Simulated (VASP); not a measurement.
A run of VASP 6.6.1 is set up as follows.

File POSCAR:

```
Cd
1.0
    3.1394910543      0.0000000000      0.0000000000
   -1.5697455272      2.7188790080      0.0000000000
    0.0000000000      0.0000000000      5.1239333564
Cd
2
Direct
    0.3333333333      0.6666666667      0.2500000000
    0.6666666667      0.3333333333      0.7500000000
```

The input INCAR.step1:

```
  PREC = Accurate
  ENCUT = 520
  ISMEAR = 0
  SIGMA = 0.1
  LREAL = False
  LASPH = True
  NELM = 80
  NBANDS = 19
  GGA = PE
  ALGO = Normal
  EDIFF = 1E-4
  LWAVE = True
  LCHARG = False
```

INCAR.step2

```
  PREC = Accurate
  ENCUT = 520
  EDIFF = 1E-6
  ISMEAR = 0
  SIGMA = 0.1
  LREAL = False
  LASPH = True
  NELM = 80
  ALGO = Normal
  ISIF = 2
  LWAVE = False
  LCHARG = True
  METAGGA = R2SCAN
  LMIXTAU = True
  LELF = True
  LVHAR = True
  NBANDS = 19
  ISTART = 1
```

KPOINTS

```
regular mesh
0
Gamma
  24 24 10
```

Potentials or basis: VASP PAW PBE potentials, release 64 (Cd).

Run with:

```console
$ cat potpaw_PBE.64/Cd/POTCAR > POTCAR
$ cp INCAR.step1 INCAR
$ mpirun -np 1 vasp_std > vasp.out
$ cp INCAR.step2 INCAR
$ mpirun -np 1 vasp_std > vasp.out
```

(1) What does it give for the band gap on the k mesh?

(2) Estimate the pressure.

## Answers

(1) zero (bands 12 and 13 overlap by 2.89 eV).

(2) -0.7 GPa.

Caveat: the cell differs from its parent crystal (biaxial strain in the a-b plane: +6.0 %, then relaxed in part); the PAW data sets were made with another functional, which shifts forces and pressure a little.

The r2SCAN single point behind this (2 atoms in its input) needed 5.4 min (wall time) on one MPI rank of Intel Xeon 6975P-C (Granite Rapids). The host was shared with other jobs.
